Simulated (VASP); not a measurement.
Runs of VASP 6.6.1 on ZrB. The structure is orthorhombic, space group Pmm2 (No. 25). Conventional cell: a = 3.306 Å, b = 3.355 Å, c = 2.943 Å, α = 90.00°, β = 90.00°, γ = 90.00°. Within 3.4 Å of Zr (site symmetry mm2) lie 8 B at 2.60 to 2.99 Å and 6 Zr at 2.94 to 3.35 Å. B (site symmetry mm2) has 8 Zr at 2.60 to 2.99 Å and 6 B at 2.94 to 3.35 Å within 3.4 Å. 

| task | level | cell | smearing | gap on the mesh (eV) | pressure (GPa) | relaxed volume (Å³/atom) | largest force (eV/Å) |
| --- | --- | --- | --- | --- | --- | --- | --- |
| relaxation of cell and atoms | BLYP+D4 | relaxed | fermi-dirac 0.05 eV | none | 0.0 | 13.68 | - |
| relaxation of cell and atoms | BLYP+D3(BJ) | relaxed | fermi-dirac 0.05 eV | none | 0.0 | (a) | - |
| single point | PBE | as given | gaussian 0.03 eV | none | -16.2 | - | 0.21 |
| single point | PBE | as given | gaussian 0.029 eV | none | -16.2 | - | 0.21 |

Alike in all rows: potentials or basis VASP PAW PBE potentials, release 64 (Zr_sv, B); no spin polarisation; k mesh 8 × 8 × 9; cutoff (eV) 500.

Question: Fill in the values left out.

Answer: (a) 13.30.

Caveats: an odd number of electrons without spin polarisation forces a metal; a magnetic or distorted state may lie lower; the volume moved by over 15 % at a fixed basis, so the end points are rough (at least some runs); the PAW data sets were made with another functional, which shifts forces and pressure a little (at least some runs); the cell stands under tension (at least some runs).

A k mesh can miss the band edges, and the runs leave out spin-orbit coupling on Zr.

A gap of «none» marks levels without a gap at the run's occupations.

Wall times with 2 atoms in the input: PBE single point (2 runs), 14 to 20 s each; BLYP+D4 cell relaxation, 2.7 min; BLYP+D3(BJ) cell relaxation, 3.3 min. They ran on one MPI rank of Intel Xeon 8481C. Launch command: `mpirun -np 1 vasp_std > vasp.out`. The times give a sense of scale, and aren't a controlled comparison. The hosts were shared with other jobs, which can slow a run.
